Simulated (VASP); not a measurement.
# Ga2SbAs (I-42d) in VASP: single point with PBE

Aim: the single point of Ga2SbAs with PBE.

Everything below comes from runs of VASP 6.6.1. Logs are shortened: lines on timing, memory, paths and dates and some standing lists are left out, and cuts for length are marked.

**1. The cell of the first run**

Symmetry: I-42d, No. 122, tetragonal system. Conventional cell: a = 5.905 Å, b = 5.905 Å, c = 11.766 Å, α = 90.00°, β = 90.00°, γ = 90.00°. Within 3.3 Å of As (site symmetry -4) lie 4 Ga at 2.47 Å. Ga (site symmetry 2) has 2 As at 2.47 Å and 2 Sb at 2.64 Å within 3.3 Å. Sb (site symmetry -4) has 4 Ga at 2.64 Å within 3.5 Å.

**2. Single point, PBE**

INCAR

```
SYSTEM = Ga2SbAs
PREC = Accurate ; ENCUT = 600
EDIFF = 1E-6 ; ISMEAR = -1
SIGMA = 0.02 ; LREAL = .False.
LASPH = .True. ; NELM = 120
ALGO = Normal ; ISIF = 2
LWAVE = .False. ; LCHARG = .False.
GGA = PE ; NBANDS = 66
GGA_COMPAT = .False.
```

KPOINTS

```
regular mesh
0
Gamma
  6 6 6
  0 0 0
```

POSCAR

```
Ga2SbAs
1.0
   -2.9523697447      2.9523697447      5.8827502483
    2.9523697447     -2.9523697447      5.8827502483
    2.9523697447      2.9523697447     -5.8827502483
As Ga Sb
2 4 2
Direct
    0.0000000000      0.0000000000      0.0000000000
    0.2500000000      0.7500000000      0.5000000000
    0.6250000000      0.6496538607      0.5246538607
    0.8996538607      0.3750000000      0.0246538607
    0.1250000000      0.1003461393      0.4753461393
    0.3503461393      0.8750000000     -0.0246538607
    0.5000000000      0.5000000000      0.0000000000
    0.7500000000      0.2500000000      0.5000000000
```

Potentials or basis: VASP PAW PBE potentials, release 64 (As_d, Ga_d, Sb_d_GW).

Command:

```sh
$ cat potpaw_PBE.64/As_d/POTCAR potpaw_PBE.64/Ga_d/POTCAR potpaw_PBE.64/Sb_d_GW/POTCAR > POTCAR
$ mpirun -np 1 vasp_std > vasp.out
```

OUTCAR:

```text
SYSTEM = Ga2SbAs
   PREC = Accurate
   ENCUT = 600
   EDIFF = 1E-6
   ISMEAR = -1
   LREAL = .False.
   LASPH = .True.
   NELM = 120
   ISIF = 2
   GGA = PE

 ion  position               nearest neighbor table
   1  0.000  0.000  0.000-   5 2.47   4 2.47   3 2.47   6 2.47
   2  0.250  0.750  0.500-   6 2.47   4 2.47   5 2.47   3 2.47
   3  0.625  0.650  0.525-   1 2.47   2 2.47   8 2.64   7 2.64
   4  0.900  0.375  0.025-   1 2.47   2 2.47   7 2.64   8 2.64
   5  0.125  0.100  0.475-   1 2.47   2 2.47   7 2.64   8 2.64
   6  0.350  0.875  0.975-   2 2.47   1 2.47   8 2.64   7 2.64
   7  0.500  0.500  0.000-   5 2.64   4 2.64   6 2.64   3 2.64
   8  0.750  0.250  0.500-   6 2.64   3 2.64   5 2.64   4 2.64

  LATTYP: Found a body centered tetragonal cell.
 ALAT       =     5.9047394894
 C/A-ratio  =     1.9925520030

  Lattice vectors:

 A1 = (  -2.9523697447,   2.9523697447,   5.8827502483)
 A2 = (   2.9523697447,  -2.9523697447,   5.8827502483)
 A3 = (   2.9523697447,   2.9523697447,  -5.8827502483)

Analysis of symmetry for initial positions (statically):
=====================================================================
 Subroutine PRICEL returns:
 Original cell was already a primitive cell.

 Routine SETGRP: Setting up the symmetry group for a
 body centered tetragonal supercell.

 Subroutine GETGRP returns: Found  8 space group operations
 (whereof  4 operations were pure point group operations)
 out of a pool of 16 trial point group operations.

The static configuration has the point symmetry S_4 .
 The point group associated with its full space group is D_2d.

Analysis of symmetry for dynamics (positions and initial velocities):
=====================================================================
 Subroutine PRICEL returns:
 Original cell was already a primitive cell.

 Routine SETGRP: Setting up the symmetry group for a
 body centered tetragonal supercell.

 Subroutine GETGRP returns: Found  8 space group operations
 (whereof  4 operations were pure point group operations)
 out of a pool of 16 trial point group operations.

The dynamic configuration has the point symmetry S_4 .
 The point group associated with its full space group is D_2d.

 Subroutine INISYM returns: Found  8 space group operations
 (whereof  4 operations are pure point group operations),
 and found     1 'primitive' translations

----------------------------------------------------------------------------------------

                                     Primitive cell

  volume of cell :     205.1077

  direct lattice vectors                    reciprocal lattice vectors
    -2.952369745  2.952369745  5.882750248     0.000000000  0.169355482  0.084994259
     2.952369745 -2.952369745  5.882750248     0.169355482  0.000000000  0.084994259
     2.952369745  2.952369745 -5.882750248     0.169355482  0.169355482  0.000000000

  length of vectors
     7.213856438  7.213856438  7.213856438     0.189486947  0.189486947  0.239504819

  position of ions in fractional coordinates (direct lattice)
     0.000000000  0.000000000  0.000000000
     0.250000000  0.750000000  0.500000000
     0.625000000  0.649653861  0.524653861
     0.899653861  0.375000000  0.024653861
     0.125000000  0.100346139  0.475346139
     0.350346139  0.875000000  0.975346139
     0.500000000  0.500000000  0.000000000
     0.750000000  0.250000000  0.500000000

  ion indices of the primitive-cell ions
   primitive index   ion index
                 1           1
                 2           2
                 3           3
                 4           4
                 5           5
                 6           6
                 7           7
                 8           8

----------------------------------------------------------------------------------------

 KPOINTS: regular mesh

Automatic generation of k-mesh.
 Grid dimensions read from file:
 generate k-points for:    6    6    6

 Generating k-lattice:

  Cartesian coordinates                     Fractional coordinates (reciprocal lattice)
     0.000000000  0.028225914  0.014165710     0.166666667  0.000000000  0.000000000
     0.028225914  0.000000000  0.014165710     0.000000000  0.166666667  0.000000000
     0.028225914  0.028225914  0.000000000     0.000000000  0.000000000  0.166666667

  Length of vectors
     0.031581158  0.031581158  0.039917470

  Shift w.r.t. Gamma in fractional coordinates (k-lattice)
     0.000000000  0.000000000  0.000000000

 Subroutine IBZKPT returns following result:
 ===========================================

 Found     30 irreducible k-points:

 Following reciprocal coordinates:
            Coordinates               Weight
  0.000000  0.000000  0.000000      1.000000
  0.166667  0.000000 -0.000000      8.000000
  0.333333  0.000000 -0.000000      8.000000
  0.500000  0.000000 -0.000000      4.000000
  0.166667  0.166667 -0.000000      8.000000
  0.333333  0.166667 -0.000000     16.000000
[... 16 lines left out ...]
 -0.333333 -0.333333  0.166667      8.000000
 -0.166667 -0.333333  0.166667      8.000000
 [... further k-points ...]
   k-points           NKPTS =     30   k-points in BZ     NKDIM =     30   number of bands    NBANDS=     66
   number of dos      NEDOS =    301   number of ions     NIONS =      8
   total plane-waves  NPLWV = 216000
   dimension x,y,z NGX =    60 NGY =   60 NGZ =   60
   dimension x,y,z NGXF=   120 NGYF=  120 NGZF=  120
   ions per type =               2   4   2
   NGX,Y,Z   is equivalent  to a cutoff of  13.83, 13.83, 13.83 a.u.
   NGXF,Y,Z  is equivalent  to a cutoff of  27.65, 27.65, 27.65 a.u.
 SYSTEM =  Ga2SbAs
   PREC   = accura    normal or accurate (medium, high low for compatibility)
   ISTART =      0    job   : 0-new  1-cont  2-samecut
   ICHARG =      2    charge: 1-file 2-atom 10-const
   ISPIN  =      1    spin polarized calculation?
   LNONCOLLINEAR =      F non collinear calculations
   LSORBIT =      F    spin-orbit coupling
   LASPH  =      T    aspherical Exc in radial PAW
   ENCUT  =  600.0 eV  44.10 Ry    6.64 a.u.  14.41 14.41 14.41*2*pi/ulx,y,z
   NELM   =    120;   NELMIN=  2; NELMDL= -5     # of ELM steps
   EDIFF  = 0.1E-05   stopping-criterion for ELM
   LREAL  =      F    real-space projection
   EDIFFG = 0.1E-04   stopping-criterion for IOM
   NSW    =      0    number of steps for IOM
   IBRION =     -1    ionic relax: 0-MD 1-quasi-New 2-CG
   NFREE  =      0    steps in history (QN), initial steepest desc. (CG)
   ISIF   =      2    stress and relaxation
   ISYM   =      2    0-nonsym 1-usesym 2-fastsym
   POTIM  = 0.5000    time-step for ionic-motion
   TEBEG  =    0.0;   TEEND  =   0.0 temperature during run
   PSTRESS=    0.0 pullay stress
   NELECT =     112.0000    total number of electrons
   NUPDOWN=      -1.0000    fix difference up-down
   EMIN   =  10.00;   EMAX   =-10.00  energy-range for DOS
   EFERMI =   0.00;   METHOD = LEGACY
   ISMEAR =    -1;   SIGMA  =   0.02  broadening in eV -4-tet -1-fermi 0-gaus
   EFERMI_NEDOS =   21; number of points for ismear=-14 and -15
   IALGO  =     38    algorithm
   IMIX   =      4    mixing-type and parameters
     AMIX     =   0.40;   BMIX     =  1.00
     AMIX_MAG =   1.60;   BMIX_MAG =  1.00
  volume/ion in A,a.u.               =      25.64       173.02
  Fermi-wavevector in a.u.,A,eV,Ry     =   1.338095  2.528632 24.361199  1.790498
  Thomas-Fermi vector in A             =   2.466592
   LORBIT       =      0    0 simple, 1 ext, 2 COOP (PROOUT), +10 PAW based schemes
   GGA     = PE    functional components
   LHFCALC =     F    Hartree Fock is set to
   AEXX    =    0.0000 exact exchange contribution
   IVDW    =     0    specifies the selected vdW correction
   LEPSILON=     F    determine dielectric tensor
   LRPA    =     F    only Hartree local field effects (RPA)
 non-spin polarized calculation
  energy-cutoff  :      600.00
  volume of cell :      205.11
 maximum number of plane-waves:      6884
 NGX is ok and might be reduce to    60
   NGX = 29   NGY = 29   NGZ = 29

 number of electron     112.0000006 magnetization

 Free energy of the ion-electron system (eV)
  ---------------------------------------------------
  ext. energy  EPLUGINS =         0.00000000
  ---------------------------------------------------
  free energy    TOTEN  =       -31.17955614 eV

  energy without entropy =      -31.17950825  energy(sigma->0) =      -31.17953220

 E-fermi :   3.6012     XC(G=0):  -9.5720

 val. band max:        3.5238296420   @ k =   0.0000   0.0000   0.0000
 cond. band min:       3.6736948332   @ k =   0.0000   0.0000   0.0000
 fundamental gap:      0.1498651911
 Fermi energy:         3.6012037187

 k-point     1 :       0.0000    0.0000    0.0000
  band No.  band energies     occupation
      1     -31.8656      2.00000
      2     -31.8656      2.00000
      3     -31.8651      2.00000
      4     -31.8651      2.00000
      5     -31.8615      2.00000
      6     -31.8611      2.00000
[... 58 lines left out ...]
     65       8.0197      0.00000
     66       8.1890      0.00000

 k-point     2 :       0.1667    0.0000   -0.0000
  band No.  band energies     occupation
      1     -31.8657      2.00000
      2     -31.8656      2.00000
      3     -31.8651      2.00000
      4     -31.8651      2.00000
      5     -31.8614      2.00000
      6     -31.8611      2.00000
[... 58 lines left out ...]
     65       7.5538      0.00000
     66       8.3014      0.00000

 k-point     3 :       0.3333    0.0000   -0.0000
  band No.  band energies     occupation
      1     -31.8657      2.00000
      2     -31.8655      2.00000
      3     -31.8652      2.00000
      4     -31.8650      2.00000
      5     -31.8614      2.00000
      6     -31.8612      2.00000
[... 1438 lines left out ...]
     65       8.1570      0.00000
     66       9.3090      0.00000

 k-point    24 :      -0.1667   -0.3333    0.1667
  band No.  band energies     occupation
      1     -31.8657      2.00000
      2     -31.8657      2.00000
      3     -31.8651      2.00000
      4     -31.8650      2.00000
      5     -31.8614      2.00000
      6     -31.8612      2.00000
[... 58 lines left out ...]
     65       7.4453      0.00000
     66       8.1429      0.00000

 [... further k-points ...]
[... 5 lines left out ...]
  --------------------------------------------------------------------------------------
  -------------------------------------------------------------------------------------
  Total        2.9509178      2.9509178      2.9246563      0.0000000     -0.0000000      0.0000000
  in kB       23.0507891     23.0507891     22.8456504      0.0000000     -0.0000000      0.0000000
  external PRESSURE =      22.9824095 kB  Pullay stress =       0.0000000 kB

 VOLUME and BASIS-vectors are now :
 -----------------------------------------------------------------------------
  energy-cutoff  :      600.00
  volume of cell :      205.11
      direct lattice vectors                 reciprocal lattice vectors
    -2.952369745  2.952369745  5.882750248     0.000000000  0.169355482  0.084994259
     2.952369745 -2.952369745  5.882750248     0.169355482  0.000000000  0.084994259
     2.952369745  2.952369745 -5.882750248     0.169355482  0.169355482  0.000000000

 POSITION                                       TOTAL-FORCE (eV/Angst)
 -----------------------------------------------------------------------------------
      0.00000      0.00000      0.00000         0.000000     -0.000000     -0.000000
      2.95237      0.00000      2.94138         0.000000     -0.000000      0.000000
      1.62176      1.47618      4.41206        -0.005121     -0.000000      0.000000
     -1.47618      1.62176      7.35344         0.000000     -0.005121      0.000000
      1.33061      1.47618     -1.47069         0.005121     -0.000000      0.000000
      4.42855      1.33061      1.47069         0.000000      0.005121      0.000000
      0.00000      0.00000      5.88275         0.000000     -0.000000      0.000000
      0.00000      2.95237      2.94138         0.000000     -0.000000      0.000000
 -----------------------------------------------------------------------------------
    total drift:                               -0.000004     -0.000004     -0.000005

  FREE ENERGIE OF THE ION-ELECTRON SYSTEM (eV)
  ---------------------------------------------------
  free  energy   TOTEN  =       -31.1795561444 eV

  energy  without entropy=      -31.1795082491  energy(sigma->0) =      -31.17953220
```

Wall time 14 min (1 thread of Intel Xeon Platinum 8259CL at 2.50GHz (Skylake/Cascade Lake), shared host); peak memory 0.8 GiB.

Results:

```
Free energy            : -31.1796 eV
Pressure               : 2.3 GPa
Largest force          : 0.005 eV/Å
Band gap on the k mesh : 0.15 eV
```

Forces on the atoms (eV/Å):
```
As   0.000  0.000  0.000
As   0.000  0.000  0.000
Ga  -0.005  0.000  0.000
Ga   0.000 -0.005  0.000
Ga   0.005  0.000  0.000
Ga   0.000  0.005  0.000
Sb   0.000  0.000  0.000
Sb   0.000  0.000  0.000
```

Levels at points of the mesh, in eV from the valence-band top:
```csv
k point,band 54,band 55,band 56,band 57,band 58,band 59
"(0.00, 0.00, 0.00)",-0.04,-0.04,0.00,0.15,1.20,1.31
"(0.50, 0.00, 0.00)",-2.05,-1.51,-1.03,2.53,2.58,2.74
"(0.50, 0.50, 0.00)",-1.15,-0.93,-0.93,0.61,0.61,2.31
"(0.50, 0.50, 0.50)",-1.70,-1.55,-1.55,1.25,1.25,1.30
```

Caveat: spin-orbit coupling is left out, which moves the levels of the heavy elements.
